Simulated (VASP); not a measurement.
# Li2O (Fm-3m) in VASP: notebook, part 2 of 2

VASP 6.6.1. The steps go on from the part before.

## 5. Single point, PBEsol

This run uses another cell than the first one, of 8.06 Å³/atom.

INCAR

```
ALGO = Normal ; EDIFF = 1E-6
ENCUT = 750 ; GGA = PS
GGA_COMPAT = F ; ISIF = 2
ISMEAR = -1 ; LASPH = T
LCHARG = F ; LREAL = F
LWAVE = F ; NBANDS = 13
NELM = 120 ; PREC = Accurate
SIGMA = 0.05
```

KPOINTS

```
k-points
0
Gamma
  10 10 10
```

POSCAR

```
Li2O
1.0
    0.0000000000      2.2954065487      2.2954065487
    2.2954065487      0.0000000000      2.2954065487
    2.2954065487      2.2954065487      0.0000000000
O Li
1 2
Direct
    0.0000000000      0.0000000000      0.0000000000
    0.2500000000      0.2500000000      0.2500000000
    0.7500000000      0.7500000000      0.7500000000
```

Potentials or basis: VASP PAW PBE potentials, release 64 (O, Li_sv).

Launch:

```bash
cat potpaw_PBE.64/O/POTCAR potpaw_PBE.64/Li_sv/POTCAR > POTCAR
mpirun -np 1 vasp_std > vasp.out
```

OUTCAR:

```text
EDIFF = 1E-6
   ENCUT = 750
   GGA = PS
   ISIF = 2
   ISMEAR = -1
   LASPH = T
   LREAL = F
   NELM = 120
   PREC = Accurate

 ion  position               nearest neighbor table
   1  0.000  0.000  0.000-   3 1.99   3 1.99   3 1.99   2 1.99   3 1.99   2 1.99   2 1.99   2 1.99

   2  0.250  0.250  0.250-   1 1.99   1 1.99   1 1.99   1 1.99   3 2.30   3 2.30   3 2.30   3 2.30
                             3 2.30   3 2.30
   3  0.750  0.750  0.750-   1 1.99   1 1.99   1 1.99   1 1.99   2 2.30   2 2.30   2 2.30   2 2.30
                             2 2.30   2 2.30

  LATTYP: Found a face centered cubic cell.
 ALAT       =     4.5908130974

  Lattice vectors:

 A1 = (   0.0000000000,   2.2954065487,   2.2954065487)
 A2 = (   2.2954065487,   0.0000000000,   2.2954065487)
 A3 = (   2.2954065487,   2.2954065487,   0.0000000000)

Analysis of symmetry for initial positions (statically):
=====================================================================
 Subroutine PRICEL returns:
 Original cell was already a primitive cell.

[... 176 lines left out ...]
 Fermi energy:         2.4761016944

 k-point     1 :       0.0000    0.0000    0.0000
  band No.  band energies     occupation
      1     -40.9140      2.00000
      2     -40.5424      2.00000
      3     -14.0645      2.00000
      4       1.3199      2.00000
      5       1.3199      2.00000
      6       1.3199      2.00000
      7       6.6123      0.00000
      8      13.2288      0.00000
      9      13.2288      0.00000
     10      13.2288      0.00000
     11      20.3466      0.00000
     12      20.3466      0.00000
     13      20.3466      0.00000
[... 354 lines left out ...]
  band No.  band energies     occupation
      1     -40.7914      2.00000
      2     -40.6308      2.00000
      3     -13.8414      2.00000
      4      -0.3752      2.00000
      5       0.1943      2.00000
      6       0.2503      2.00000
      7       7.1224      0.00000
      8      13.9954      0.00000
      9      14.3778      0.00000
     10      15.5466      0.00000
     11      16.3370      0.00000
     12      22.6516      0.00000
     13      23.5728      0.00000

 [... further k-points ...]
[... 5 lines left out ...]
  --------------------------------------------------------------------------------------
  -------------------------------------------------------------------------------------
  Total       -0.0741485     -0.0741485     -0.0741485      0.0000000      0.0000000      0.0000000
  in kB       -4.9113860     -4.9113860     -4.9113860      0.0000000      0.0000000      0.0000000
  external PRESSURE =      -4.9113860 kB  Pullay stress =       0.0000000 kB

 VOLUME and BASIS-vectors are now :
 -----------------------------------------------------------------------------
  energy-cutoff  :      750.00
  volume of cell :       24.19
      direct lattice vectors                 reciprocal lattice vectors
     0.000000000  2.295406549  2.295406549    -0.217826337  0.217826337  0.217826337
     2.295406549  0.000000000  2.295406549     0.217826337 -0.217826337  0.217826337
     2.295406549  2.295406549  0.000000000     0.217826337  0.217826337 -0.217826337

 POSITION                                       TOTAL-FORCE (eV/Angst)
 -----------------------------------------------------------------------------------
      0.00000      0.00000      0.00000         0.000000      0.000000      0.000000
      1.14770      1.14770      1.14770         0.000000     -0.000000     -0.000000
      3.44311      3.44311      3.44311        -0.000000      0.000000      0.000000
 -----------------------------------------------------------------------------------
    total drift:                                0.000000     -0.000000      0.000000

  FREE ENERGIE OF THE ION-ELECTRON SYSTEM (eV)
  ---------------------------------------------------
  free  energy   TOTEN  =       -14.7570749494 eV

  energy  without entropy=      -14.7570749494  energy(sigma->0) =      -14.75707495
```

stdout:

```text
POSCAR found type information on POSCAR O Li
 POSCAR found :  2 types and       3 ions
 scaLAPACK will be used
 -----------------------------------------------------------------------------
|                                                                             |
|                                                                             |
|     You enforced a specific xc type in the INCAR file but a different       |
|     I HOPE YOU KNOW WHAT YOU ARE DOING!                                     |
|                                                                             |
 -----------------------------------------------------------------------------

 LDA part: xc-table for (Slater+PW92), standard interpolation
 POSCAR, INCAR and KPOINTS ok, starting setup
 FFT: planning ... GRIDC
 FFT: planning ... GRID_SOFT
 FFT: planning ... GRID
 WAVECAR not read
 entering main loop
```

Wall time 27 s (1 thread of Intel Xeon Platinum 8488C (Sapphire Rapids), shared host); peak memory 0.17 GiB.

Results:

| Property | Result |
| --- | --- |
| Free energy | -14.7571 eV |
| Pressure | -0.5 GPa |
| Band gap on the k mesh | 4.86 eV (least direct gap 5.29 eV) |

Levels at points of the mesh, in eV from the valence-band top:
| k point | band 3 | band 4 | band 5 | band 6 | band 7 | band 8 | band 9 | band 10 |
| --- | --- | --- | --- | --- | --- | --- | --- | --- |
| (0.00, 0.00, 0.00) | -15.38 | 0.00 | 0.00 | 0.00 | 5.29 | 11.91 | 11.91 | 11.91 |
| (0.50, 0.00, 0.00) | -15.15 | -2.86 | -0.46 | -0.46 | 9.21 | 9.91 | 12.03 | 12.03 |
| (0.50, 0.50, 0.00) | -15.11 | -1.63 | -1.43 | -1.43 | 4.86 | 13.59 | 13.59 | 14.87 |

Caveat: the PAW data sets were made with another functional, which shifts forces and pressure a little.

## 6. Single point, PBEsol

This run uses another cell than the first one, of 8.23 Å³/atom.

INCAR

```
SYSTEM = Li2O
  PREC = Accurate
  ENCUT = 750
  EDIFF = 1E-6
  ISMEAR = -1
  SIGMA = 0.05
  LREAL = .FALSE.
  LASPH = .TRUE.
  NELM = 120
  ALGO = Normal
  ISIF = 2
  LWAVE = .FALSE.
  LCHARG = .TRUE.
  GGA = PS
  LELF = .TRUE.
  LVHAR = .TRUE.
  NBANDS = 13
  GGA_COMPAT = .FALSE.
```

KPOINTS

```
Automatic mesh
0
G
  10 10 10
  0 0 0
```

POSCAR

```
Li2O
1.0
    0.0000000000      2.3112374390      2.3112374390
    2.3112374390      0.0000000000      2.3112374390
    2.3112374390      2.3112374390      0.0000000000
O Li
1 2
Direct
    0.0000000000      0.0000000000      0.0000000000
    0.2500000000      0.2500000000      0.2500000000
    0.7500000000      0.7500000000      0.7500000000
```

Potentials or basis: VASP PAW PBE potentials, release 64 (O, Li_sv).

Launch:

```bash
cat potpaw_PBE.64/O/POTCAR potpaw_PBE.64/Li_sv/POTCAR > POTCAR
mpirun -np 1 vasp_std > vasp.out
```

OUTCAR:

```text
SYSTEM = Li2O
   PREC = Accurate
   ENCUT = 750
   EDIFF = 1E-6
   ISMEAR = -1
   LREAL = .FALSE.
   LASPH = .TRUE.
   NELM = 120
   ISIF = 2
   GGA = PS

 ion  position               nearest neighbor table
   1  0.000  0.000  0.000-   3 2.00   3 2.00   3 2.00   2 2.00   3 2.00   2 2.00   2 2.00   2 2.00

   2  0.250  0.250  0.250-   1 2.00   1 2.00   1 2.00   1 2.00   3 2.31   3 2.31   3 2.31   3 2.31
                             3 2.31   3 2.31
   3  0.750  0.750  0.750-   1 2.00   1 2.00   1 2.00   1 2.00   2 2.31   2 2.31   2 2.31   2 2.31
                             2 2.31   2 2.31

  LATTYP: Found a face centered cubic cell.
 ALAT       =     4.6224748780

  Lattice vectors:

 A1 = (   0.0000000000,   2.3112374390,   2.3112374390)
 A2 = (   2.3112374390,   0.0000000000,   2.3112374390)
 A3 = (   2.3112374390,   2.3112374390,   0.0000000000)

Analysis of symmetry for initial positions (statically):
=====================================================================
 Subroutine PRICEL returns:
 Original cell was already a primitive cell.

 Routine SETGRP: Setting up the symmetry group for a
 face centered cubic supercell.

 Subroutine GETGRP returns: Found 48 space group operations
 (whereof 48 operations were pure point group operations)
[... 177 lines left out ...]
      3     -14.1400      2.00000
      4       1.2110      2.00000
      5       1.2110      2.00000
      6       1.2110      2.00000
      7       6.3527      0.00000
      8      13.0063      0.00000
      9      13.0063      0.00000
     10      13.0063      0.00000
     11      20.0244      0.00000
     12      20.0244      0.00000
     13      20.0244      0.00000
[... 354 lines left out ...]
  band No.  band energies     occupation
      1     -40.9464      2.00000
      2     -40.7960      2.00000
      3     -13.9180      2.00000
      4      -0.4582      2.00000
      5       0.1135      2.00000
      6       0.1617      2.00000
      7       6.9452      0.00000
      8      13.7033      0.00000
      9      14.1004      0.00000
     10      15.2107      0.00000
     11      16.0294      0.00000
     12      22.2302      0.00000
     13      23.1988      0.00000

 [... further k-points ...]
[... 5 lines left out ...]
  --------------------------------------------------------------------------------------
  -------------------------------------------------------------------------------------
  Total       -0.3280069     -0.3280069     -0.3280069      0.0000000      0.0000000     -0.0000000
  in kB      -21.2828577    -21.2828577    -21.2828577      0.0000000      0.0000000     -0.0000000
  external PRESSURE =     -21.2828577 kB  Pullay stress =       0.0000000 kB

 VOLUME and BASIS-vectors are now :
 -----------------------------------------------------------------------------
  energy-cutoff  :      750.00
  volume of cell :       24.69
      direct lattice vectors                 reciprocal lattice vectors
     0.000000000  2.311237439  2.311237439    -0.216334329  0.216334329  0.216334329
     2.311237439  0.000000000  2.311237439     0.216334329 -0.216334329  0.216334329
     2.311237439  2.311237439  0.000000000     0.216334329  0.216334329 -0.216334329

 POSITION                                       TOTAL-FORCE (eV/Angst)
 -----------------------------------------------------------------------------------
      0.00000      0.00000      0.00000        -0.000000     -0.000000     -0.000000
      1.15562      1.15562      1.15562        -0.000000     -0.000000     -0.000000
      3.46686      3.46686      3.46686         0.000000      0.000000      0.000000
 -----------------------------------------------------------------------------------
    total drift:                                0.000000     -0.000000      0.000000

  FREE ENERGIE OF THE ION-ELECTRON SYSTEM (eV)
  ---------------------------------------------------
  free  energy   TOTEN  =       -14.7538781642 eV

  energy  without entropy=      -14.7538781642  energy(sigma->0) =      -14.75387816
```

OSZICAR:

```text
N       E                     dE             d eps       ncg     rms          rms(c)
DAV:   1     0.546167047553E+02    0.54617E+02   -0.70355E+03  1222   0.126E+03
DAV:   2    -0.105439330887E+02   -0.65161E+02   -0.62374E+02  1467   0.259E+02
DAV:   3    -0.162985545263E+02   -0.57546E+01   -0.57042E+01  2285   0.564E+01
DAV:   4    -0.163646169799E+02   -0.66062E-01   -0.66050E-01  1460   0.717E+00
DAV:   5    -0.163652308965E+02   -0.61392E-03   -0.61391E-03  1754   0.508E-01    0.699E+00
DAV:   6    -0.148129455281E+02    0.15523E+01   -0.74076E+00  1297   0.143E+01    0.281E+00
DAV:   7    -0.147679361256E+02    0.45009E-01   -0.18598E-01  1517   0.301E+00    0.147E+00
DAV:   8    -0.147554408809E+02    0.12495E-01   -0.70049E-02  1262   0.253E+00    0.412E-01
DAV:   9    -0.147536438100E+02    0.17971E-02   -0.59323E-03  1622   0.649E-01    0.119E-01
DAV:  10    -0.147538998551E+02   -0.25605E-03   -0.54116E-04  1427   0.203E-01    0.474E-02
DAV:  11    -0.147538777609E+02    0.22094E-04   -0.49934E-05  1570   0.757E-02    0.112E-02
DAV:  12    -0.147538781642E+02   -0.40330E-06   -0.51909E-06  1569   0.255E-02
   1 F= -.14753878E+02 E0= -.14753878E+02  d E =-.176029E-11
```

stdout:

```text
POSCAR found type information on POSCAR O Li
 POSCAR found :  2 types and       3 ions
 scaLAPACK will be used
 -----------------------------------------------------------------------------
|                                                                             |
|                                                                             |
|     You enforced a specific xc type in the INCAR file but a different       |
|     I HOPE YOU KNOW WHAT YOU ARE DOING!                                     |
|                                                                             |
 -----------------------------------------------------------------------------

 LDA part: xc-table for (Slater+PW92), standard interpolation
 POSCAR, INCAR and KPOINTS ok, starting setup
 FFT: planning ... GRIDC
 FFT: planning ... GRID_SOFT
 FFT: planning ... GRID
 WAVECAR not read
 entering main loop
```

Run time: 23 s. Hardware: 1 thread of Intel Xeon Platinum 8488C (Sapphire Rapids), shared host; peak memory 0.17 GiB.

What came out:

- Free energy: -14.7539 eV
- Pressure: -2.1 GPa
- Band gap on the k mesh: 4.82 eV (least direct gap 5.14 eV)

Caveat: the PAW data sets were made with another functional, which shifts forces and pressure a little.

## 7. Summary

| task | level | cell | k mesh | cutoff (eV) | smearing | tolerance level | purpose | passes | dipole correction | gap on the mesh (eV) | pressure (GPa) | relaxed volume (Å³/atom) |
| --- | --- | --- | --- | --- | --- | --- | --- | --- | --- | --- | --- | --- |
| relaxation of cell and atoms | r2SCAN | relaxed from a = 3.323 Å, angles 60.0°, 3 atoms | 7 × 7 × 7 | 750 | gaussian 0.03 eV | tight | cell | 2 | - | 5.91 | 0.0 | 7.97 |
| relaxation of cell and atoms | r2SCAN | relaxed from a = 3.323 Å, angles 60.0°, 3 atoms | 10 × 10 × 10 | 1050 | gaussian 0.03 eV | tight | cell | 3 | - | 5.73 | 0.0 | 7.97 |
| single point | PBEsol | a = 3.223 Å, angles 60.0°, 3 atoms | 10 × 10 × 10 | 750 | fermi-dirac 0.05 eV | - | - | - | no | 4.90 | 1.3 | - |
| single point | PBEsol | a = 3.246 Å, angles 60.0°, 3 atoms | 10 × 10 × 10 | 750 | fermi-dirac 0.05 eV | - | - | - | no | 4.86 | -0.5 | - |
| single point | PBEsol | a = 3.269 Å, angles 60.0°, 3 atoms | 10 × 10 × 10 | 750 | fermi-dirac 0.05 eV | - | - | - | no | 4.82 | -2.1 | - |

Alike in all rows: potentials or basis VASP PAW PBE potentials, release 64 (O, Li_sv); no spin polarisation.

Caveats: the PAW data sets were made with another functional, which shifts forces and pressure a little; an odd mesh through Γ misses points on the zone boundary, where band edges can lie (at least some runs).

Absolute energies hang on the potentials; compare differences alone.
